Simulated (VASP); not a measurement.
# Cs2PbBr6 (a cell with a defect) in VASP: single point with PBEsol

Aim: the single point of Cs2PbBr6 (a cell with a defect) with PBEsol.

All numbers are computed with VASP 6.6.1; they aren't measurements. Logs are shortened: lines on timing, memory, paths and dates and some standing lists are left out, and cuts for length are marked.

## 1. The cell of the first run

The cell holds a defect, 9 atoms: a = 11.763 Å, b = 5.882 Å, c = 5.882 Å, α = 90.00°, β = 90.00°, γ = 90.00°.

## 2. Single point, PBEsol

INCAR

```
SYSTEM = Cs2PbBr6
PREC = Accurate
ENCUT = 400
EDIFF = 1E-6
ISMEAR = -1
SIGMA = 0.05
LREAL = .FALSE.
LASPH = .TRUE.
NELM = 120
ALGO = Normal
ISIF = 2
LWAVE = .FALSE.
LCHARG = .TRUE.
GGA = PS
LELF = .TRUE.
LVHAR = .TRUE.
NBANDS = 47
NELECT = 76.0
GGA_COMPAT = .FALSE.
```

KPOINTS

```
Automatic mesh
0
Gamma
  2 2 2
  0.5 0.5 0.5
```

POSCAR

```
Cs2PbBr6
1.0
   11.7633300000      0.0000000000      0.0000000000
    0.0000000000      5.8816650000      0.0000000000
    0.0000000000      0.0000000000      5.8816650000
Cs Pb Br
2 1 6
Direct
    0.0007950000      0.0024220000      0.0055500000
    0.5021220000      0.9974860000      0.9961420000
    0.7491940000      0.5048470000      0.4926640000
    0.2495330000      0.4992030000      0.9988250000
    0.7473130000      0.5048310000      0.9971610000
    0.9988580000      0.4992600000      0.5027500000
    0.4993300000      0.4972630000      0.5006020000
    0.2502610000      0.0002690000      0.5012400000
    0.7512500000      0.9975330000      0.4995950000
```

Potentials or basis: VASP PAW PBE potentials, release 64 (Cs_sv, Pb_d, Br).

On the command line:

```bash
cat potpaw_PBE.64/Cs_sv/POTCAR potpaw_PBE.64/Pb_d/POTCAR potpaw_PBE.64/Br/POTCAR > POTCAR
mpirun -np 1 vasp_std > vasp.out
```

OUTCAR:

```text
SYSTEM = Cs2PbBr6
   PREC = Accurate
   ENCUT = 400
   EDIFF = 1E-6
   ISMEAR = -1
   LREAL = .FALSE.
   LASPH = .TRUE.
   NELM = 120
   ISIF = 2
   GGA = PS
   NELECT = 76.0

 ion  position               nearest neighbor table
   1  0.001  0.002  0.006-
   2  0.502  0.997  0.996-
   3  0.749  0.505  0.493-   9 2.90   5 2.91   6 2.94   7 2.94   5 2.97   9 2.98
   4  0.250  0.499  0.999-
   5  0.747  0.505  0.997-   3 2.91   3 2.97
   6  0.999  0.499  0.503-   3 2.94
   7  0.499  0.497  0.501-   3 2.94
   8  0.250  0.000  0.501-
   9  0.751  0.998  0.500-   3 2.90   3 2.98

  LATTYP: Found a simple tetragonal cell.
 ALAT       =     5.8816650000
 C/A-ratio  =     2.0000000000

  Lattice vectors:

 A1 = (   0.0000000000,   5.8816650000,   0.0000000000)
 A2 = (   0.0000000000,   0.0000000000,   5.8816650000)
 A3 = (  11.7633300000,   0.0000000000,   0.0000000000)

Analysis of symmetry for initial positions (statically):
=====================================================================
 Subroutine PRICEL returns:
 Original cell was already a primitive cell.

 Routine SETGRP: Setting up the symmetry group for a
 simple tetragonal supercell.

 Subroutine GETGRP returns: Found  1 space group operations
 (whereof  1 operations were pure point group operations)
 out of a pool of 16 trial point group operations.

The static configuration has the point symmetry C_1 .

Analysis of symmetry for dynamics (positions and initial velocities):
=====================================================================
 Subroutine PRICEL returns:
 Original cell was already a primitive cell.

 Routine SETGRP: Setting up the symmetry group for a
 simple tetragonal supercell.

 Subroutine GETGRP returns: Found  1 space group operations
 (whereof  1 operations were pure point group operations)
 out of a pool of 16 trial point group operations.

The dynamic configuration has the point symmetry C_1 .

 Subroutine INISYM returns: Found  1 space group operations
 (whereof  1 operations are pure point group operations),
 and found     1 'primitive' translations

----------------------------------------------------------------------------------------

                                     Primitive cell

  volume of cell :     406.9404

  direct lattice vectors                    reciprocal lattice vectors
    11.763330000  0.000000000  0.000000000     0.085009942  0.000000000  0.000000000
     0.000000000  5.881665000  0.000000000     0.000000000  0.170019884  0.000000000
     0.000000000  0.000000000  5.881665000     0.000000000  0.000000000  0.170019884

  length of vectors
    11.763330000  5.881665000  5.881665000     0.085009942  0.170019884  0.170019884

  position of ions in fractional coordinates (direct lattice)
     0.000795000  0.002422000  0.005550000
     0.502122000  0.997486000  0.996142000
     0.749194000  0.504847000  0.492664000
     0.249533000  0.499203000  0.998825000
     0.747313000  0.504831000  0.997161000
     0.998858000  0.499260000  0.502750000
     0.499330000  0.497263000  0.500602000
     0.250261000  0.000269000  0.501240000
     0.751250000  0.997533000  0.499595000

  ion indices of the primitive-cell ions
   primitive index   ion index
                 1           1
                 2           2
                 3           3
                 4           4
                 5           5
                 6           6
                 7           7
                 8           8
                 9           9

----------------------------------------------------------------------------------------

 KPOINTS: Automatic mesh

Automatic generation of k-mesh.
 Grid dimensions read from file:
 generate k-points for:    2    2    2

 Generating k-lattice:

  Cartesian coordinates                     Fractional coordinates (reciprocal lattice)
     0.042504971  0.000000000  0.000000000     0.500000000  0.000000000  0.000000000
     0.000000000  0.085009942  0.000000000     0.000000000  0.500000000  0.000000000
     0.000000000  0.000000000  0.085009942     0.000000000  0.000000000  0.500000000

  Length of vectors
     0.042504971  0.085009942  0.085009942

  Shift w.r.t. Gamma in fractional coordinates (k-lattice)
     0.500000000  0.500000000  0.500000000

 Subroutine IBZKPT returns following result:
 ===========================================

 Found      4 irreducible k-points:

 Following reciprocal coordinates:
            Coordinates               Weight
  0.250000  0.250000  0.250000      2.000000
  0.250000 -0.250000  0.250000      2.000000
  0.250000 -0.250000 -0.250000      2.000000
  0.250000  0.250000 -0.250000      2.000000
   k-points           NKPTS =      4   k-points in BZ     NKDIM =      4   number of bands    NBANDS=     47
   number of dos      NEDOS =    301   number of ions     NIONS =      9
   total plane-waves  NPLWV = 128000
   dimension x,y,z NGX =    80 NGY =   40 NGZ =   40
   dimension x,y,z NGXF=   160 NGYF=   80 NGZF=   80
   ions per type =               2   1   6
   NGX,Y,Z   is equivalent  to a cutoff of  11.31, 11.31, 11.31 a.u.
   NGXF,Y,Z  is equivalent  to a cutoff of  22.61, 22.61, 22.61 a.u.
 SYSTEM =  Cs2PbBr6
   PREC   = accura    normal or accurate (medium, high low for compatibility)
   ISTART =      0    job   : 0-new  1-cont  2-samecut
   ICHARG =      2    charge: 1-file 2-atom 10-const
   ISPIN  =      1    spin polarized calculation?
   LNONCOLLINEAR =      F non collinear calculations
   LSORBIT =      F    spin-orbit coupling
   LASPH  =      T    aspherical Exc in radial PAW
   ENCUT  =  400.0 eV  29.40 Ry    5.42 a.u.  19.18  9.59  9.59*2*pi/ulx,y,z
   NELM   =    120;   NELMIN=  2; NELMDL= -5     # of ELM steps
   EDIFF  = 0.1E-05   stopping-criterion for ELM
   LREAL  =      F    real-space projection
[... 7 lines left out ...]
   TEBEG  =    0.0;   TEEND  =   0.0 temperature during run
   PSTRESS=    0.0 pullay stress
   NELECT =      76.0000    total number of electrons
   NUPDOWN=      -1.0000    fix difference up-down
   EMIN   =  10.00;   EMAX   =-10.00  energy-range for DOS
   EFERMI =   0.00;   METHOD = LEGACY
   ISMEAR =    -1;   SIGMA  =   0.05  broadening in eV -4-tet -1-fermi 0-gaus
   EFERMI_NEDOS =   21; number of points for ismear=-14 and -15
   IALGO  =     38    algorithm
   IMIX   =      4    mixing-type and parameters
     AMIX     =   0.40;   BMIX     =  1.00
     AMIX_MAG =   1.60;   BMIX_MAG =  1.00
  volume/ion in A,a.u.               =      45.22       305.13
  Fermi-wavevector in a.u.,A,eV,Ry     =   0.935770  1.768349 11.914150  0.875665
  Thomas-Fermi vector in A             =   2.062711
   LORBIT       =      0    0 simple, 1 ext, 2 COOP (PROOUT), +10 PAW based schemes
   GGA     = PS    functional components
   LHFCALC =     F    Hartree Fock is set to
   AEXX    =    0.0000 exact exchange contribution
   IVDW    =     0    specifies the selected vdW correction
   LEPSILON=     F    determine dielectric tensor
   LRPA    =     F    only Hartree local field effects (RPA)
 non-spin polarized calculation
  energy-cutoff  :      400.00
  volume of cell :      406.94
 maximum number of plane-waves:      7398
 NGX is ok and might be reduce to    80
   NGX = 39   NGY = 19   NGZ = 19

 number of electron      76.0000023 magnetization

 Free energy of the ion-electron system (eV)
  ---------------------------------------------------
  ext. energy  EPLUGINS =         0.00000000
  ---------------------------------------------------
  free energy    TOTEN  =       -26.22768546 eV

  energy without entropy =      -26.22768542  energy(sigma->0) =      -26.22768544

 E-fermi :   1.7648     XC(G=0):  -7.5164

 val. band max:        0.8384688031   @ k =   0.2500   0.2500  -0.2500
 cond. band min:       2.6970779607   @ k =   0.2500   0.2500  -0.2500
 fundamental gap:      1.8586091577
 Fermi energy:         1.7648283136

 k-point     1 :       0.2500    0.2500    0.2500
  band No.  band energies     occupation
      1     -21.8889      2.00000
      2     -21.8628      2.00000
      3     -17.4674      2.00000
      4     -17.3242      2.00000
      5     -17.2844      2.00000
      6     -17.2128      2.00000
[... 39 lines left out ...]
     46       4.9422      0.00000
     47       5.0246      0.00000

 k-point     2 :       0.2500   -0.2500    0.2500
  band No.  band energies     occupation
      1     -21.8889      2.00000
      2     -21.8628      2.00000
      3     -17.4673      2.00000
      4     -17.3242      2.00000
      5     -17.2844      2.00000
      6     -17.2128      2.00000
[... 39 lines left out ...]
     46       4.9414      0.00000
     47       5.0229      0.00000

 k-point     3 :       0.2500   -0.2500   -0.2500
  band No.  band energies     occupation
      1     -21.8889      2.00000
      2     -21.8628      2.00000
      3     -17.4674      2.00000
      4     -17.3242      2.00000
      5     -17.2844      2.00000
      6     -17.2128      2.00000
[... 39 lines left out ...]
     46       4.9322      0.00000
     47       5.0296      0.00000

 k-point     4 :       0.2500    0.2500   -0.2500
  band No.  band energies     occupation
      1     -21.8889      2.00000
      2     -21.8628      2.00000
      3     -17.4673      2.00000
      4     -17.3242      2.00000
      5     -17.2844      2.00000
      6     -17.2128      2.00000
[... 39 lines left out ...]
     46       4.9397      0.00000
     47       5.0237      0.00000

------------------------ aborting loop because EDIFF is reached ----------------------------------------

  FORCE on cell =-STRESS in cart. coord.  units (eV):
  Direction    XX          YY          ZZ          XY          YZ          ZX
  --------------------------------------------------------------------------------------
  -------------------------------------------------------------------------------------
  Total        3.7875426      7.1713459      7.1432351     -0.0231321      0.0033840     -0.0340007
  in kB       14.9120470     28.2345196     28.1238437     -0.0910739      0.0133234     -0.1338651
  external PRESSURE =      23.7568034 kB  Pullay stress =       0.0000000 kB

 VOLUME and BASIS-vectors are now :
 -----------------------------------------------------------------------------
  energy-cutoff  :      400.00
  volume of cell :      406.94
      direct lattice vectors                 reciprocal lattice vectors
    11.763330000  0.000000000  0.000000000     0.085009942  0.000000000  0.000000000
     0.000000000  5.881665000  0.000000000     0.000000000  0.170019884  0.000000000
     0.000000000  0.000000000  5.881665000     0.000000000  0.000000000  0.170019884

 POSITION                                       TOTAL-FORCE (eV/Angst)
 -----------------------------------------------------------------------------------
      0.00935      0.01425      0.03264         0.900513      0.005323      0.001325
      5.90663      5.86688      5.85897        -0.890743      0.000177     -0.010845
      8.81302      2.96934      2.89768        -0.008799     -0.164446      0.140357
      2.93534      2.93614      5.87475        -0.015076      0.001377      0.009471
      8.79089      2.96925      5.86497         0.019287     -0.009357     -0.076917
     11.74990      2.93648      2.95701        -0.364417      0.001708     -0.021341
      5.87378      2.92473      2.94437         0.387177      0.010472     -0.008407
      2.94390      0.00158      2.94813        -0.005449     -0.004136     -0.005518
      8.83720      5.86715      2.93845        -0.022494      0.158882     -0.028125
 -----------------------------------------------------------------------------------
    total drift:                                0.000223      0.001289     -0.000029

  FREE ENERGIE OF THE ION-ELECTRON SYSTEM (eV)
  ---------------------------------------------------
  free  energy   TOTEN  =       -26.2276854593 eV

  energy  without entropy=      -26.2276854238  energy(sigma->0) =      -26.22768544
```

It took 2.4 min on 1 thread of Intel Xeon (Emerald Rapids), shared host; peak memory 0.35 GiB.

What came out:

- Free energy: -26.2277 eV
- Largest force: 0.901 eV/Å

Forces on the atoms (eV/Å):
```
Cs   0.901  0.005  0.001
Cs  -0.891  0.000 -0.011
Pb  -0.009 -0.164  0.140
Br  -0.015  0.001  0.009
Br   0.019 -0.009 -0.077
Br  -0.364  0.002 -0.021
Br   0.387  0.010 -0.008
Br  -0.005 -0.004 -0.006
Br  -0.022  0.159 -0.028
```

Caveat: the cell carries a net charge on a neutralising background, which shifts energy and pressure; the cell is charged against a uniform background, so pressure and absolute levels hang on convention; the PAW data sets were made with another functional, which shifts forces and pressure a little; spin-orbit coupling is left out, which moves the levels of the heavy elements.
